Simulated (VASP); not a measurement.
Here is a VASP 6.6.1 calculation.

File POSCAR:

```
Ge
1.0
   15.0000000000      0.0000000000      0.0000000000
    0.0000000000     15.5000000000      0.0000000000
    0.0000000000      0.0000000000     16.0000000000
Ge
1
Direct
    0.5000000000      0.5000000000      0.5000000000
```

The input INCAR.step1:

```
PREC = Accurate
ENCUT = 520
ISMEAR = 0
SIGMA = 0.005
LREAL = F
LASPH = T
NELM = 150
ISPIN = 2
MAGMOM = 2
ISYM = 0
NBANDS = 17
GGA = PE
ALGO = Normal
EDIFF = 1E-4
LWAVE = T
LCHARG = F
```

File INCAR.step2:

```
PREC = Accurate
ENCUT = 520
EDIFF = 1E-6
ISMEAR = 0
SIGMA = 0.005
LREAL = F
LASPH = T
NELM = 150
ALGO = Normal
ISIF = 2
LWAVE = F
LCHARG = F
ISPIN = 2
MAGMOM = 2
LORBIT = 11
METAGGA = R2SCAN
LMIXTAU = T
ISYM = 0
NBANDS = 17
ISTART = 1
```

File KPOINTS:

```
regular mesh
0
Gamma
  1 1 1
```

Potentials or basis: VASP PAW PBE potentials, release 64 (Ge_d).

Run with:

```console
$ cat potpaw_PBE.64/Ge_d/POTCAR > POTCAR
$ cp INCAR.step1 INCAR
$ mpirun -np 1 vasp_gam > vasp.out
$ cp INCAR.step2 INCAR
$ mpirun -np 1 vasp_gam > vasp.out
```

Q: What does it give for the gap between the frontier levels?

A: 0.62 eV.

Q: What does it give for the site moments?

A: Ge +0.76 μB.

Q: What does it give for the net moment?

A: 2.00 μB per cell.

Time and hardware: the r2SCAN single point behind this needed 58 min of wall time on one MPI rank of AMD EPYC 7R13 (Zen 3). The host was shared with other jobs, which can slow a run.
